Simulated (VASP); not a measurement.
# TiW16Se32Cl4 in VASP: settings compared

The runs below take TiW16Se32Cl4 through single point, with RPBE, PBE.

Everything below comes from runs of VASP 6.6.1. Logs are shortened: lines on timing, memory, paths and dates and some standing lists are left out, and cuts for length are marked.

### 1 The cell of the first run

The cell holds a slab with vacuum, 53 atoms: a = 13.128 Å, b = 13.128 Å, c = 18.840 Å, α = 90.00°, β = 90.00°, γ = 120.00°.

### 2 Single point, RPBE

Input file INCAR:

```
ALGO     = Normal         # electronic algorithm
EDIFF    = 1E-6           # SCF threshold, eV
ENCUT    = 400            # plane-wave cutoff, eV
GGA      = RP             # functional
GGA_COMPAT= F            
ISIF     = 2              # what is computed and relaxed
ISMEAR   = 0              # smearing method
LASPH    = T              # aspherical terms in the spheres
LCHARG   = F              # write CHGCAR
LREAL    = Auto         
LWAVE    = F              # write WAVECAR
NBANDS   = 260            # bands
NELM     = 120            # most SCF steps
NELMDL   = -8           
PREC     = Accurate       # precision mode
SIGMA    = 0.03           # smearing width, eV
```

Input file KPOINTS:

```
k-points
0
Gamma
  1 1 1
```

Input file POSCAR:

```
TiW16Se32Cl4
1.0
   13.1280000000      0.0000000000      0.0000000000
   -6.5640000000     11.3691815009      0.0000000000
    0.0000000000      0.0000000000     18.8400000000
W Se Ti Cl
16 32 1 4
Direct
    0.0004532300      0.0003492200      0.2210686000
    0.0004564300      0.2503487600      0.2210691900
    0.0005013700      0.5003547900      0.2212927700
    0.0005015400      0.7503891700      0.2212933700
    0.2505463500      0.0004365600      0.2212579900
    0.2503168500      0.2502802300      0.2211713200
    0.2505458500      0.5003524100      0.2212576900
    0.2505413000      0.7503924200      0.2212806100
    0.5005728900      0.0003314100      0.2210170800
    0.5006466500      0.2502627200      0.2211262700
    0.5006461000      0.5006250100      0.2211293500
    0.5005714900      0.7504833100      0.2210180000
    0.7505278800      0.0003848600      0.2210467000
    0.7505732000      0.2503245800      0.2210303000
    0.7504617600      0.5003524900      0.2212491400
    0.7505706000      0.7504871200      0.2210338500
    0.1668905400      0.0836111400      0.3104308200
    0.1672289900      0.0836959200      0.1318470500
    0.1668953100      0.3335241500      0.3104330700
    0.1672303700      0.3337761400      0.1318470100
    0.1672341900      0.5836776600      0.3106161400
    0.1671711400      0.5837077200      0.1320059400
    0.1672355800      0.8338021000      0.3106167700
    0.1671722100      0.8337087900      0.1320060300
    0.4174270800      0.0835863100      0.3103670900
    0.4171004700      0.0836665700      0.1318120600
    0.4172666100      0.3337516800      0.3100409400
    0.4171829600      0.3337137900      0.1319221800
    0.4174242000      0.5840828700      0.3103665700
    0.4171008300      0.5836759700      0.1318135600
    0.4173520800      0.8337983300      0.3104571700
    0.4170148600      0.8336278600      0.1317853700
    0.6671946600      0.0836876000      0.3103720500
    0.6672150800      0.0837010200      0.1317008400
    0.6673036300      0.3334715700      0.3103730200
    0.6672377000      0.3337869900      0.1318122000
    0.6673021400      0.5840687500      0.3103786100
    0.6672361300      0.5836924400      0.1318144500
    0.6671940300      0.8337503700      0.3103732500
    0.6672148900      0.8337540500      0.1317031600
    0.9171437000      0.0836937700      0.3103977400
    0.9172008200      0.0837224000      0.1317403200
    0.9170973200      0.3335552100      0.3104819700
    0.9172935500      0.3338677200      0.1318153400
    0.9170714100      0.5836568600      0.3106219500
    0.9171935600      0.5837185000      0.1320065700
    0.9170981700      0.8337855100      0.3104832100
    0.9172895500      0.8336657000      0.1318167800
    0.4210209400      0.3355179100      0.5181193700
    0.6035141400      0.4265887900      0.4819950400
    0.3296476800      0.1531062000      0.4818300900
    0.4209619800      0.3354551300      0.6338588600
    0.3300198700      0.4269171600      0.4818048600
```

Potentials or basis: VASP PAW PBE potentials, release 64 (W_sv, Se, Ti_sv, Cl).

On the command line:

```console
$ cat potpaw_PBE.64/W_sv/POTCAR potpaw_PBE.64/Se/POTCAR potpaw_PBE.64/Ti_sv/POTCAR potpaw_PBE.64/Cl/POTCAR > POTCAR
$ mpirun -np 1 vasp_gam > vasp.out
```

OUTCAR:

```text
EDIFF = 1E-6
   ENCUT = 400
   GGA = RP
   ISIF = 2
   ISMEAR = 0
   LASPH = T
   LREAL = Auto
   NELM = 120
   NELMDL = -8
   PREC = Accurate

 ion  position               nearest neighbor table
   1  0.000  0.000  0.221-  17 2.53  48 2.53  18 2.53  42 2.53  41 2.53  47 2.53  16 3.28   6 3.28
                            13 3.28   4 3.28   2 3.28   5 3.28
   2  0.000  0.250  0.221-  19 2.53  44 2.53  20 2.53  42 2.53  41 2.53  43 2.53  14 3.28   6 3.28
                            13 3.28   3 3.28   1 3.28   7 3.28
   3  0.001  0.500  0.221-  43 2.53  22 2.53  46 2.53  44 2.53  21 2.53  45 2.53  14 3.28   2 3.28
                             4 3.28  15 3.28   8 3.28   7 3.28
   4  0.001  0.750  0.221-  47 2.53  46 2.53  24 2.53  48 2.53  23 2.53  45 2.53  16 3.28   1 3.28
                             3 3.28   8 3.28  15 3.28   5 3.28
   5  0.251  0.000  0.221-  25 2.53  17 2.53  24 2.53  23 2.53  18 2.53  26 2.53   6 3.28  10 3.28
                             8 3.28   4 3.28   1 3.28   9 3.28
   6  0.250  0.250  0.221-  27 2.53  19 2.53  17 2.53  20 2.53  18 2.53  28 2.54   2 3.28   1 3.28
                             7 3.28   5 3.28  11 3.29  10 3.29
   7  0.251  0.500  0.221-  29 2.53  19 2.53  22 2.53  21 2.53  20 2.53  30 2.53   6 3.28  11 3.28
                             8 3.28   3 3.28   2 3.28  12 3.28
   8  0.251  0.750  0.221-  31 2.53  22 2.53  24 2.53  32 2.53  21 2.53  23 2.53  12 3.28   9 3.28
                             4 3.28   3 3.28   5 3.28   7 3.28
   9  0.501  0.000  0.221-  25 2.53  32 2.53  34 2.53  26 2.53  33 2.53  31 2.53  12 3.28  10 3.28
[... 45 lines left out ...]
  47  0.917  0.834  0.310-   4 2.53   1 2.53  16 2.53
  48  0.917  0.834  0.132-  16 2.53   1 2.53   4 2.53
  49  0.421  0.336  0.518-  52 2.18  50 2.18  51 2.18  53 2.18
  50  0.604  0.427  0.482-  49 2.18
  51  0.330  0.153  0.482-  49 2.18
  52  0.421  0.335  0.634-  49 2.18
  53  0.330  0.427  0.482-  49 2.18

  LATTYP: Found a hexagonal cell.
 ALAT       =    13.1280000000
 C/A-ratio  =     1.4351005484

  Lattice vectors:

 A1 = (  13.1280000000,   0.0000000000,   0.0000000000)
 A2 = (  -6.5640000000,  11.3691815009,   0.0000000000)
 A3 = (   0.0000000000,   0.0000000000,  18.8400000000)

Analysis of symmetry for initial positions (statically):
=====================================================================
 Subroutine PRICEL returns:
 Original cell was already a primitive cell.

 Routine SETGRP: Setting up the symmetry group for a
 hexagonal supercell.

 Subroutine GETGRP returns: Found  1 space group operations
 (whereof  1 operations were pure point group operations)
 out of a pool of 24 trial point group operations.

The static configuration has the point symmetry C_1 .

Analysis of symmetry for dynamics (positions and initial velocities):
[... 201 lines left out ...]
   NUPDOWN=      -1.0000    fix difference up-down
   EMIN   =  10.00;   EMAX   =-10.00  energy-range for DOS
   EFERMI =   0.00;   METHOD = LEGACY
   ISMEAR =     0;   SIGMA  =   0.03  broadening in eV -4-tet -1-fermi 0-gaus
   EFERMI_NEDOS =   21; number of points for ismear=-14 and -15
   IALGO  =     38    algorithm
   IMIX   =      4    mixing-type and parameters
     AMIX     =   0.40;   BMIX     =  1.00
     AMIX_MAG =   1.60;   BMIX_MAG =  1.00
  volume/ion in A,a.u.               =      53.06       358.04
  Fermi-wavevector in a.u.,A,eV,Ry     =   0.892744  1.687041 10.843730  0.796992
  Thomas-Fermi vector in A             =   2.014732
   LORBIT       =      0    0 simple, 1 ext, 2 COOP (PROOUT), +10 PAW based schemes
   GGA     = RP    functional components
   LHFCALC =     F    Hartree Fock is set to
   AEXX    =    0.0000 exact exchange contribution
   IVDW    =     0    specifies the selected vdW correction
   LEPSILON=     F    determine dielectric tensor
   LRPA    =     F    only Hartree local field effects (RPA)
 non-spin polarized calculation
 Gauss-broadening in eV      SIGMA  =   0.03
  energy-cutoff  :      400.00
  volume of cell :     2811.96
 maximum number of plane-waves:     25579
 NGX is ok and might be reduce to    90
   NGX = 43   NGY = 43   NGZ = 61

 number of electron     455.9999906 magnetization

 Free energy of the ion-electron system (eV)
  ---------------------------------------------------
  ext. energy  EPLUGINS =         0.00000000
  ---------------------------------------------------
  free energy    TOTEN  =      -349.15476409 eV

  energy without entropy =     -349.15476409  energy(sigma->0) =     -349.15476409

 E-fermi :  -0.8025     XC(G=0):  -4.7406

 val. band max:       -1.1772654917   @ k =   0.0000   0.0000   0.0000
 cond. band min:      -0.3547705828   @ k =   0.0000   0.0000   0.0000
 fundamental gap:      0.8224949088
 Fermi energy:        -0.8024632583

 k-point     1 :       0.0000    0.0000    0.0000
  band No.  band energies     occupation
      1     -74.8133      2.00000
      2     -74.8089      2.00000
      3     -74.8086      2.00000
      4     -74.8084      2.00000
      5     -74.8061      2.00000
      6     -74.8061      2.00000
[... 232 lines left out ...]
    239       1.1919      0.00000
    240       1.3226      0.00000
 [bands above 240 left out]

------------------------ aborting loop because EDIFF is reached ----------------------------------------

  FORCE on cell =-STRESS in cart. coord.  units (eV):
  Direction    XX          YY          ZZ          XY          YZ          ZX
  --------------------------------------------------------------------------------------
  -------------------------------------------------------------------------------------
  Total       35.9529740     35.9722909     21.6796920     -0.0137240     -0.0014144     -0.0129566
  in kB       20.4850363     20.4960425     12.3525046     -0.0078195     -0.0008059     -0.0073823
  external PRESSURE =      17.7778611 kB  Pullay stress =       0.0000000 kB

 VOLUME and BASIS-vectors are now :
 -----------------------------------------------------------------------------
  energy-cutoff  :      400.00
  volume of cell :     2811.96
      direct lattice vectors                 reciprocal lattice vectors
    13.128000000  0.000000000  0.000000000     0.076173065  0.043978540  0.000000000
    -6.564000000 11.369181501  0.000000000     0.000000000  0.087957079  0.000000000
     0.000000000  0.000000000 18.840000000     0.000000000  0.000000000  0.053078556

 POSITION                                       TOTAL-FORCE (eV/Angst)
 -----------------------------------------------------------------------------------
      0.00366      0.00397      4.16493        -0.000340      0.000304     -0.006161
     -1.63730      2.84626      4.16494        -0.001076     -0.000830     -0.005575
     -3.27775      5.68862      4.16916         0.000845      0.001383     -0.002697
     -4.91897      8.53131      4.16917         0.000529      0.000068     -0.001793
      3.28631      0.00496      4.16850        -0.000462     -0.004336     -0.012933
      1.64332      2.84548      4.16687        -0.004626     -0.002164     -0.024546
[... 45 lines left out ...]
      3.32446      3.81385     11.94190        -0.001310      0.000616      0.300063
      1.53022      4.85370      9.07720        -0.210906      0.121675      0.117425
 -----------------------------------------------------------------------------------
    total drift:                               -0.009912     -0.033417      0.023222

  FREE ENERGIE OF THE ION-ELECTRON SYSTEM (eV)
  ---------------------------------------------------
  free  energy   TOTEN  =      -349.1547640942 eV

  energy  without entropy=     -349.1547640942  energy(sigma->0) =     -349.15476409
```

Wall time 46 min (1 thread of Intel Xeon Platinum 8488C (Sapphire Rapids), shared host); peak memory 1.7 GiB.

What came out:

| Property | Result |
| --- | --- |
| Free energy | -349.1548 eV |
| Largest force | 0.354 eV/Å |
| Band gap on the k mesh | 0.82 eV |

Forces on the atoms (eV/Å):
```
W    0.000  0.000 -0.006
W   -0.001 -0.001 -0.006
W    0.001  0.001 -0.003
W    0.001  0.000 -0.002
W    0.000 -0.004 -0.013
W   -0.005 -0.002 -0.025
W   -0.004  0.002 -0.013
W   -0.001  0.000 -0.004
W    0.001 -0.001 -0.006
W    0.004 -0.002 -0.026
W    0.000  0.005 -0.026
W   -0.001  0.002 -0.006
W   -0.001  0.001 -0.002
W    0.002  0.000 -0.007
W    0.003  0.002 -0.013
W    0.000  0.002 -0.006
Se  -0.025 -0.025  0.277
Se   0.001  0.000 -0.341
Se  -0.037 -0.013  0.283
Se  -0.003 -0.005 -0.353
Se  -0.001  0.009  0.328
Se  -0.002  0.000 -0.338
Se  -0.003 -0.012  0.339
Se  -0.003 -0.003 -0.351
Se   0.031 -0.031  0.272
Se   0.000  0.000 -0.339
Se  -0.001  0.008  0.196
Se   0.001 -0.001 -0.342
Se  -0.009  0.036  0.272
Se   0.000  0.000 -0.339
Se  -0.004  0.005  0.337
Se   0.002 -0.002 -0.334
Se   0.012  0.003  0.337
Se   0.001  0.002 -0.336
Se   0.033 -0.010  0.271
Se  -0.002 -0.005 -0.354
Se   0.018  0.036  0.271
Se   0.002  0.001 -0.340
Se  -0.001  0.001  0.335
Se  -0.003 -0.004 -0.354
Se  -0.005 -0.003  0.338
Se   0.000  0.001 -0.339
Se  -0.001  0.003  0.336
Se   0.002  0.000 -0.336
Se   0.009  0.003  0.329
Se  -0.002 -0.002 -0.340
Se  -0.003  0.006  0.335
Se   0.002 -0.002 -0.339
Ti  -0.002 -0.001  0.134
Cl   0.209  0.121  0.112
Cl  -0.001 -0.243  0.116
Cl  -0.001  0.001  0.300
Cl  -0.211  0.122  0.117
```

Levels at points of the mesh, in eV from the valence-band top:
```
           k point  band 224  band 225  band 226  band 227  band 228  band 229  band 230  band 231  band 232  band 233
(0.00, 0.00, 0.00)     -0.09     -0.09     -0.09     -0.08      0.00      0.82      0.82      1.60      1.60      1.62
```

Caveat: the k points lie up to 0.55 Å⁻¹ apart; the PAW data sets were made with another functional, which shifts forces and pressure a little; spin-orbit coupling is left out, which moves the levels of the heavy elements.

### 3 Single point, PBE

Input file INCAR:

```
ALGO     = Normal         # electronic algorithm
EDIFF    = 1E-6           # SCF threshold, eV
ENCUT    = 400            # plane-wave cutoff, eV
GGA      = PE             # functional
GGA_COMPAT= False        
ISIF     = 2              # what is computed and relaxed
ISMEAR   = 0              # smearing method
LASPH    = True           # aspherical terms in the spheres
LCHARG   = False          # write CHGCAR
LREAL    = Auto         
LWAVE    = False          # write WAVECAR
NBANDS   = 260            # bands
NELM     = 120            # most SCF steps
NELMDL   = -8           
PREC     = Accurate       # precision mode
SIGMA    = 0.03           # smearing width, eV
```

KPOINTS is that of step 2.

POSCAR is that of step 2.

Potentials or basis: VASP PAW PBE potentials, release 64 (W_sv, Se, Ti_sv, Cl).

On the command line:

```console
$ cat potpaw_PBE.64/W_sv/POTCAR potpaw_PBE.64/Se/POTCAR potpaw_PBE.64/Ti_sv/POTCAR potpaw_PBE.64/Cl/POTCAR > POTCAR
$ mpirun -np 1 vasp_gam > vasp.out
```

OUTCAR:

```text
EDIFF = 1E-6
   ENCUT = 400
   GGA = PE
   ISIF = 2
   ISMEAR = 0
   LASPH = True
   LREAL = Auto
   NELM = 120
   NELMDL = -8
   PREC = Accurate

 ion  position               nearest neighbor table
   1  0.000  0.000  0.221-  17 2.53  48 2.53  18 2.53  42 2.53  41 2.53  47 2.53  16 3.28   6 3.28
                            13 3.28   4 3.28   2 3.28   5 3.28
   2  0.000  0.250  0.221-  19 2.53  44 2.53  20 2.53  42 2.53  41 2.53  43 2.53  14 3.28   6 3.28
                            13 3.28   3 3.28   1 3.28   7 3.28
   3  0.001  0.500  0.221-  43 2.53  22 2.53  46 2.53  44 2.53  21 2.53  45 2.53  14 3.28   2 3.28
                             4 3.28  15 3.28   8 3.28   7 3.28
   4  0.001  0.750  0.221-  47 2.53  46 2.53  24 2.53  48 2.53  23 2.53  45 2.53  16 3.28   1 3.28
                             3 3.28   8 3.28  15 3.28   5 3.28
   5  0.251  0.000  0.221-  25 2.53  17 2.53  24 2.53  23 2.53  18 2.53  26 2.53   6 3.28  10 3.28
                             8 3.28   4 3.28   1 3.28   9 3.28
   6  0.250  0.250  0.221-  27 2.53  19 2.53  17 2.53  20 2.53  18 2.53  28 2.54   2 3.28   1 3.28
                             7 3.28   5 3.28  11 3.29  10 3.29
   7  0.251  0.500  0.221-  29 2.53  19 2.53  22 2.53  21 2.53  20 2.53  30 2.53   6 3.28  11 3.28
[... 332 lines left out ...]
      4     -74.8783      2.00000
      5     -74.8760      2.00000
      6     -74.8760      2.00000
[... 232 lines left out ...]
    239       1.0703      0.00000
    240       1.2100      0.00000
 [bands above 240 left out]

------------------------ aborting loop because EDIFF is reached ----------------------------------------

  FORCE on cell =-STRESS in cart. coord.  units (eV):
  Direction    XX          YY          ZZ          XY          YZ          ZX
  --------------------------------------------------------------------------------------
  -------------------------------------------------------------------------------------
  Total       20.6352707     20.6532039      9.9191539     -0.0125941     -0.0008451     -0.0121674
  in kB       11.7574215     11.7676393      5.6516667     -0.0071758     -0.0004815     -0.0069327
  external PRESSURE =       9.7255758 kB  Pullay stress =       0.0000000 kB

 VOLUME and BASIS-vectors are now :
 -----------------------------------------------------------------------------
  energy-cutoff  :      400.00
  volume of cell :     2811.96
      direct lattice vectors                 reciprocal lattice vectors
    13.128000000  0.000000000  0.000000000     0.076173065  0.043978540  0.000000000
    -6.564000000 11.369181501  0.000000000     0.000000000  0.087957079  0.000000000
     0.000000000  0.000000000 18.840000000     0.000000000  0.000000000  0.053078556

 POSITION                                       TOTAL-FORCE (eV/Angst)
 -----------------------------------------------------------------------------------
      0.00366      0.00397      4.16493        -0.000959     -0.000420     -0.005027
     -1.63730      2.84626      4.16494        -0.002009     -0.001007     -0.004441
     -3.27775      5.68862      4.16916         0.000855      0.001610     -0.002424
     -4.91897      8.53131      4.16917         0.000732     -0.000037     -0.001520
      3.28631      0.00496      4.16850        -0.000494     -0.004830     -0.011322
      1.64332      2.84548      4.16687        -0.004123     -0.001878     -0.021260
[... 45 lines left out ...]
      3.32446      3.81385     11.94190        -0.001217      0.000701      0.043363
      1.53022      4.85370      9.07720        -0.027460      0.015775      0.087758
 -----------------------------------------------------------------------------------
    total drift:                               -0.009844     -0.033218      0.022493

  FREE ENERGIE OF THE ION-ELECTRON SYSTEM (eV)
  ---------------------------------------------------
  free  energy   TOTEN  =      -369.6192586548 eV

  energy  without entropy=     -369.6192586548  energy(sigma->0) =     -369.61925865
```

OSZICAR:

```text
N       E                     dE             d eps       ncg     rms          rms(c)
DAV:   1     0.473984898302E+04    0.47398E+04   -0.22648E+05   616   0.128E+03
DAV:   2     0.996993579052E+02   -0.46401E+04   -0.45528E+04   628   0.357E+02
DAV:   3    -0.364274597272E+03   -0.46397E+03   -0.45964E+03   624   0.106E+02
[... 25 lines left out ...]
DAV:  29    -0.369619240765E+03   -0.28596E-04   -0.11248E-06   400   0.118E-03    0.974E-04
DAV:  30    -0.369619251540E+03   -0.10775E-04   -0.28668E-07   376   0.753E-04    0.743E-04
DAV:  31    -0.369619255841E+03   -0.43010E-05    0.24906E-09   344   0.460E-04    0.506E-04
DAV:  32    -0.369619258219E+03   -0.23780E-05    0.39435E-08   336   0.415E-04    0.157E-04
DAV:  33    -0.369619258655E+03   -0.43609E-06    0.16161E-07   312   0.261E-04
   1 F= -.36961926E+03 E0= -.36961926E+03  d E =-.473831E-16
```

It took 57 min on 1 thread of Intel Xeon 8259CL, shared host; peak memory 1.7 GiB.

Results:

| Quantity | Value |
| --- | --- |
| Free energy | -369.6193 eV |
| Largest force | 0.172 eV/Å |
| Band gap on the k mesh | 0.85 eV |

Forces in eV/Å, atoms in the order of the input:
```
W   -0.001  0.000 -0.005
W   -0.002 -0.001 -0.004
W    0.001  0.002 -0.002
W    0.001  0.000 -0.002
W    0.000 -0.005 -0.011
W   -0.004 -0.002 -0.021
W   -0.005  0.003 -0.011
W   -0.001  0.000 -0.004
W    0.002 -0.002 -0.004
W    0.003 -0.002 -0.022
W    0.000  0.004 -0.023
W   -0.001  0.003 -0.004
W   -0.001  0.001 -0.002
W    0.003  0.000 -0.006
W    0.003  0.002 -0.012
W    0.000  0.003 -0.005
Se  -0.008 -0.014  0.135
Se   0.001  0.000 -0.159
Se  -0.020 -0.004  0.141
Se  -0.003 -0.005 -0.172
Se   0.001  0.007  0.148
Se  -0.002  0.000 -0.156
Se  -0.003 -0.010  0.159
Se  -0.003 -0.003 -0.170
Se   0.013 -0.021  0.132
Se   0.000  0.000 -0.157
Se  -0.002  0.008  0.104
Se   0.001 -0.001 -0.161
Se  -0.008  0.016  0.132
Se   0.000  0.000 -0.157
Se  -0.004  0.005  0.155
Se   0.002 -0.002 -0.152
Se   0.012  0.003  0.155
Se   0.002  0.002 -0.154
Se   0.015  0.000  0.132
Se  -0.002 -0.005 -0.172
Se   0.018  0.016  0.132
Se   0.002  0.001 -0.158
Se  -0.001  0.001  0.154
Se  -0.003 -0.004 -0.172
Se  -0.005 -0.003  0.156
Se   0.000  0.001 -0.158
Se  -0.001  0.003  0.155
Se   0.002  0.000 -0.155
Se   0.007  0.002  0.149
Se  -0.002 -0.002 -0.158
Se  -0.003  0.006  0.154
Se   0.002 -0.001 -0.157
Ti  -0.002 -0.001  0.113
Cl   0.025  0.015  0.083
Cl   0.000 -0.031  0.087
Cl  -0.001  0.001  0.043
Cl  -0.027  0.016  0.088
```

Caveat: the k points lie up to 0.55 Å⁻¹ apart; spin-orbit coupling is left out, which moves the levels of the heavy elements.
